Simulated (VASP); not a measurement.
# Zn2CdSe3: single point with PBE

The system is Zn2CdSe3.

```
Zn Cd Se
1.0
    -2.01133    2.01133    8.53335
     2.01133   -2.01133    8.53335
     2.01133    2.01133   -8.53335
Zn Cd Se
2 1 3
Direct
  0.83333 0.83333 0.00000
  0.16667 0.16667 0.00000
  0.50000 0.50000 0.00000
  0.41667 0.91667 0.50000
  0.08333 0.58333 0.50000
  0.75000 0.25000 0.50000
```

| Property | Result |
| --- | --- |
| Program | VASP 6.6.1 |
| Task | single point |
| Functional | PBE |
| Potentials or basis | VASP PAW PBE potentials, release 64 (Zn, Cd, Se) |
| Cutoff | 520 eV |
| k mesh | 6 × 6 × 6 |
| Occupations | gaussian, width 0.1 eV |
| Spin | no spin polarisation |
| Dipole correction | no |
| Further INCAR settings | ALGO = Normal; EDIFF = 1e-06; NBANDS = 36 |

```
Pressure               : 8.2 GPa
Largest force          : 1.856 eV/Å
Band gap on the k mesh : 1.15 eV
```

Forces on the atoms (eV/Å):
```
Zn   0.000  0.000 -0.063
Zn   0.000  0.000  0.063
Cd   0.000  0.000  0.000
Se   0.000  0.000 -1.856
Se   0.000  0.000  1.856
Se   0.000  0.000  0.000
```

Stress tensor (GPa, compression positive):
```
8.26 0.00 0.00
0.00 8.26 0.00
0.00 0.00 8.17
```

Levels at points of the mesh, in eV from the valence-band top:
| k point | band 25 | band 26 | band 27 | band 28 | band 29 | band 30 |
| --- | --- | --- | --- | --- | --- | --- |
| (0.00, 0.00, 0.00) | -0.01 | 0.00 | 0.00 | 1.15 | 3.32 | 3.37 |
| (0.50, 0.00, 0.00) | -1.01 | -0.94 | -0.82 | 2.48 | 3.57 | 3.99 |
| (0.50, 0.50, 0.00) | -2.70 | -2.32 | -2.32 | 2.89 | 3.50 | 4.30 |
| (0.50, 0.50, 0.50) | -0.86 | -0.61 | -0.61 | 2.87 | 3.07 | 3.11 |

Run time: 4.7 min on 1 thread of Intel(R) Xeon(R) 6975P-C (Granite Rapids), with other jobs on the host, peak memory 0.76 GiB.

Caveat: the cell stands under pressure; forces of over 1 eV/Å act on the atoms, so gaps and moduli don't describe the material at rest. A k mesh can miss the band edges.
